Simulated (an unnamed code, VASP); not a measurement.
# One calculation of Ag, two programs

File INCAR:

```
ALGO     = Normal         # electronic algorithm
EDIFF    = 1E-6           # SCF threshold, eV
ENCUT    = 500            # plane-wave cutoff, eV
GGA      = PE             # functional
GGA_COMPAT= F            
ISIF     = 2              # what is computed and relaxed
ISMEAR   = -1             # smearing method
LASPH    = T              # aspherical terms in the spheres
LCHARG   = F              # write CHGCAR
LREAL    = F              # projectors in reciprocal space
LWAVE    = F              # write WAVECAR
NBANDS   = 18             # bands
NELM     = 120            # most SCF steps
PREC     = Accurate       # precision mode
SIGMA    = 0.1            # smearing width, eV
```

File KPOINTS:

```
k-points
0
Gamma
  16 16 8
```

POSCAR

```
Ag
1.0
   -2.0104582636      1.6523609144      1.4754757216
    1.6523609144     -2.0104582636      1.4754757216
    3.8268309977      3.8268309977     -2.1313316724
Ag
2
Direct
    0.9581320990      0.0418679010      1.0000000000
    0.7918679010      0.2081320990      0.5000000000
```

Input for the unnamed code:

```yaml
crystal:
  lattice:
    - [-2.0104582636, 1.6523609144, 1.4754757216]
    - [1.6523609144, -2.0104582636, 1.4754757216]
    - [3.8268309977, 3.8268309977, -2.1313316724]
  atoms:
    - { symbol: Ag, position: [0.958132099, 0.041867901, 1.0] }
    - { symbol: Ag, position: [0.791867901, 0.208132099, 0.5] }
hamiltonian:
  xc: pbe
  pseudopotentials:
    kind: paw
    paw:
      Ag: "pseudopotentials/Ag.paw"
basis:
  ecutwfc: 420
  fft_grid_basis: typed
kpoints:
  mp_grid: { grid: [16, 16, 8], shift: [0, 0, 0] }
magnetization:
  spin_polarized: false
scf:
  occupations: { method: fermi_dirac, width: 0.1 }
  lower_state_search: "off"
output:
  stress: true
  write_density: true
  write_potential: true
  elf: true
  volumetric_format: npy
```

Alike in both runs: task single point; functional PBE; k mesh 16 × 16 × 8; occupations fermi-dirac, width 0.1 eV; no spin polarisation.

```csv
,VASP,unnamed code
version,VASP 6.6.1,unnamed code
potentials or method,"VASP PAW PBE potentials, release 64 (Ag)","plane waves (420 eV) with PAW, scalar-relativistic"
plane-wave cutoff (eV),500,420
valence electrons in the cell,22,38
```

|  | VASP | unnamed code | unnamed code less VASP |
| --- | --- | --- | --- |
| pressure (GPa) | -5.5 | -5.4 | +0.02 |
| traceless stress, the component that is largest in VASP (GPa) | -0.35 | -0.35 | +0.003 |

VASP's potentials hold 22 valence electrons a cell and the unnamed code's 38, so a difference there can come from the potentials and not from the codes.

Run times:

- unnamed code: 41 s of wall time on 1 thread of an Intel Xeon Platinum 8259CL (Skylake/Cascade Lake), started by `dft run input.yaml --threads 1 --pin off --max-ram 3584MiB --backend cpu --events-out ev --progress --plain --runs-dir out`.

Each time is that of a single run on a host shared with other jobs, which can slow it. A run may also have computed things that aren't shown. The unnamed code was a development build. These times show the scale of the cost.
